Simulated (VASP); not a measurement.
Here is a VASP 6.6.1 calculation.

Contents of INCAR:

```
SYSTEM = Rb
PREC = Accurate
ENCUT = 520
EDIFF = 1E-6
ISMEAR = -1
SIGMA = 0.1
LREAL = .False.
LASPH = .True.
NELM = 60
ALGO = Normal
ISIF = 2
LWAVE = .False.
LCHARG = .False.
GGA = RE
NBANDS = 16
```

The input KPOINTS:

```
regular mesh
0
Gamma
  6 6 6
  0 0 0
```

Contents of POSCAR:

```
Rb
1.0
    0.0000000000      5.5970729174      5.5970729174
    5.5970729174      0.0000000000      5.5970729174
    5.5970729174      5.5970729174      0.0000000000
Rb
2
Direct
    0.1250000000      0.1250000000      0.1250000000
    0.8750000000      0.8750000000      0.8750000000
```

Potentials or basis: VASP PAW PBE potentials, release 64 (Rb_sv).

The run is started by

```bash
$ cat potpaw_PBE.64/Rb_sv/POTCAR > POTCAR
$ mpirun -np 1 vasp_std > vasp.out
```

Q: Estimate the pressure.

A: -0.1 GPa.

Q: What does it give for the band gap on the k mesh?

A: Zero (bands 9 and 10 overlap by 0.06 eV).

Caveat: the PAW data sets were made with another functional, which shifts forces and pressure a little.

The revPBE single point behind this (2 atoms in its input) needed 3.9 min (wall time) on one MPI rank of virtual AMD Turin. The host was shared, so the time is rough.
